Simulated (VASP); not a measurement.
Set up this calculation in VASP 6.6.1, as the native input.

* Task: single point
* Functional: r2SCAN
* Potentials or basis: VASP PAW PBE potentials, release 64 (Pt, Se)
* Cutoff: 520 eV
* k mesh: 12 × 12 × 1
* Occupations: gaussian, width 0.01 eV
* Spin: non-collinear spin, zero start, spin-orbit coupling
* Starting moments: [[0.0, 0.0, 0.0], [0.0, 0.0, 0.0], [0.0, 0.0, 0.0]] μB
* Dipole correction: yes
* Further INCAR settings: ALGO = Normal; EDIFF = 1e-06; NBANDS = 35

System: PtSe2, a slab with vacuum.

```
Pt Se
1.0
     3.77684    0.00000    0.00000
    -1.88842    3.27084    0.00000
     0.00000    0.00000   30.06206
Pt Se
1 2
Direct
  0.00000 0.00000 0.29938
  0.33333 0.66667 0.34194
  0.66667 0.33333 0.25682
```

This cell differs from its parent crystal: strain +2.0%.

The input as run:

POSCAR

```
PtSe2
1.0
    3.7768429078      0.0000000000      0.0000000000
   -1.8884214539      3.2708419042      0.0000000000
    0.0000000000      0.0000000000     30.0620632936
Pt Se
1 2
Direct
    0.0000000000      0.0000000000      0.2993806484
    0.3333333333      0.6666666667      0.3419396799
    0.6666666667      0.3333333333      0.2568216169
```

INCAR.step1

```
SYSTEM = PtSe2
ALGO     = Normal         ! electronic algorithm
DIPOL    = 0.5 0.5 0.299
EDIFF    = 1E-4           ! SCF threshold, eV
ENCUT    = 520            ! plane-wave cutoff, eV
GGA      = PE             ! functional
GGA_COMPAT= .FALSE.      
IDIPOL   = 3            
ISMEAR   = 0              ! smearing method
KPAR     = 4            
LASPH    = .TRUE.         ! aspherical terms in the spheres
LCHARG   = .FALSE.        ! write CHGCAR
LDIPOL   = .TRUE.       
LMAXMIX  = 4              ! l up to which the mixer works
LREAL    = .FALSE.        ! projectors in reciprocal space
LSORBIT  = .TRUE.         ! spin-orbit coupling
LWAVE    = .TRUE.         ! write WAVECAR
MAGMOM   = 0 0 0 0 0 0 0 0 0 ! initial moments
NBANDS   = 35             ! bands
NELM     = 150            ! most SCF steps
PREC     = Accurate       ! precision mode
SIGMA    = 0.01           ! smearing width, eV
```

INCAR.step2

```
SYSTEM = PtSe2
ALGO     = Normal         ! electronic algorithm
DIPOL    = 0.5 0.5 0.299
EDIFF    = 1E-6           ! SCF threshold, eV
ENCUT    = 520            ! plane-wave cutoff, eV
GGA_COMPAT= .FALSE.      
IDIPOL   = 3            
ISIF     = 2              ! what is computed and relaxed
ISMEAR   = 0              ! smearing method
ISTART   = 1            
KPAR     = 4            
LASPH    = .TRUE.         ! aspherical terms in the spheres
LCHARG   = .FALSE.        ! write CHGCAR
LDIPOL   = .TRUE.       
LMAXMIX  = 4              ! l up to which the mixer works
LMIXTAU  = .TRUE.       
LORBIT   = 11             ! projections on sites
LORBMOM  = .TRUE.       
LREAL    = .FALSE.        ! projectors in reciprocal space
LSORBIT  = .TRUE.         ! spin-orbit coupling
LWAVE    = .FALSE.        ! write WAVECAR
MAGMOM   = 0 0 0 0 0 0 0 0 0 ! initial moments
METAGGA  = R2SCAN         ! meta-GGA
NBANDS   = 35             ! bands
NELM     = 150            ! most SCF steps
PREC     = Accurate       ! precision mode
SIGMA    = 0.01           ! smearing width, eV
```

KPOINTS

```
k-points
0
G
  12 12 1
  0 0 0
```

Potentials or basis: VASP PAW PBE potentials, release 64 (Pt, Se).

The run is started by

```sh
$ cat potpaw_PBE.64/Pt/POTCAR potpaw_PBE.64/Se/POTCAR > POTCAR
$ cp INCAR.step1 INCAR
$ mpirun -np 4 vasp_ncl > vasp.out
$ cp INCAR.step2 INCAR
$ mpirun -np 4 vasp_ncl > vasp.out
```

It gave:

```json
{
 "Largest force": "0.037 eV/Å",
 "Net moment": "0.00 μB per cell",
 "Valence electrons inside the program's atomic spheres": "Pt 9.30; Se 3.81"
}
```

Caveat: the cell differs from its parent crystal (strain +2.0%); the PAW data sets were made with another functional, which shifts forces and pressure a little.

It took 43 min on 4 MPI ranks on Oxide Virtual Turin-like Processor, with other jobs on the host, peak memory 1.8 GiB a rank.
